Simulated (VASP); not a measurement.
## SiTe2S6: relaxation of cell and atoms with PBE

The system is SiTe2S6.

```
Si Te S
1.0
     0.00000    4.42803    4.42803
     4.42803    0.00000    4.42803
     4.42803    4.42803    0.00000
Si Te S
1 2 6
Direct
  0.00000 0.00000 0.00000
  0.25000 0.25000 0.25000
  0.75000 0.75000 0.75000
  0.74854 0.25146 0.25146
  0.25146 0.74854 0.25146
  0.25146 0.74854 0.74854
  0.74854 0.25146 0.74854
  0.25146 0.25146 0.74854
  0.74854 0.74854 0.25146
```

The cell was generated, and may not be a known phase.

```yaml
Program: VASP 6.6.1
Task: relaxation of cell and atoms
Functional: PBE
Potentials_or_basis: VASP PAW PBE potentials, release 64 (Si, Te, S)
Cutoff: 500 eV
k_mesh: 8 × 8 × 8
Occupations: gaussian, width 0.1 eV
Spin: no spin polarisation
Dipole_correction: no
Further_INCAR_settings: ALGO = Normal; EDIFF = 1e-07; IBRION = 2; EDIFFG = -0.01; NSW = 100; ISIF = 3
```

* Relaxed volume: 19.27 Å³/atom
* Relaxed cell: a = 6.260 Å, b = 6.260 Å, c = 6.260 Å, α = 60.00°, β = 60.00°, γ = 60.00°
* Space group after relaxing (to 0.1 Å): Fm-3m (No. 225)
* Energy gained by relaxing: 0.0 meV/atom
* Ionic steps: 3
* Pressure after relaxing: 0.0 GPa
* Largest force after relaxing: 0.006 eV/Å
* Band gap on the k mesh: zero (bands 26 and 27 overlap by 1.07 eV)

Forces on the atoms (eV/Å):
```
Si   0.000  0.000  0.000
Te   0.000  0.000  0.000
Te   0.000  0.000  0.000
S    0.006  0.000  0.000
S    0.000  0.006  0.000
S   -0.006  0.000  0.000
S    0.000 -0.006  0.000
S    0.000  0.000  0.006
S    0.000  0.000 -0.006
```

Final structure:
```
CELL_PARAMETERS angstrom
0.00000 4.42630 4.42630
4.42630 0.00000 4.42630
4.42630 4.42630 0.00000
ATOMIC_POSITIONS crystal
Si 0.00000 0.00000 0.00000
Te 0.25000 0.25000 0.25000
Te 0.75000 0.75000 0.75000
S 0.74855 0.25145 0.25145
S 0.25145 0.74855 0.25145
S 0.25145 0.74855 0.74855
S 0.74855 0.25145 0.74855
S 0.25145 0.25145 0.74855
S 0.74855 0.74855 0.25145
```

Levels at points of the mesh, in eV from the Fermi level:
| k point | band 24 | band 25 | band 26 | band 27 | band 28 | band 29 |
| --- | --- | --- | --- | --- | --- | --- |
| (0.00, 0.00, 0.00) | 0.75 | 0.75 | 0.75 | 2.05 | 2.39 | 2.39 |
| (0.50, 0.00, 0.00) | -0.61 | -0.37 | -0.26 | -0.23 | -0.23 | 1.95 |
| (0.50, 0.50, 0.00) | -1.18 | -0.59 | -0.59 | -0.27 | 0.69 | 1.01 |

Run time: 2.8 min on 1 thread of Intel(R) Xeon(R) 6975P-C (Granite Rapids), on a shared host, peak memory 0.41 GiB.

Caveat: spin-orbit coupling is left out, which moves the levels of the heavy elements.
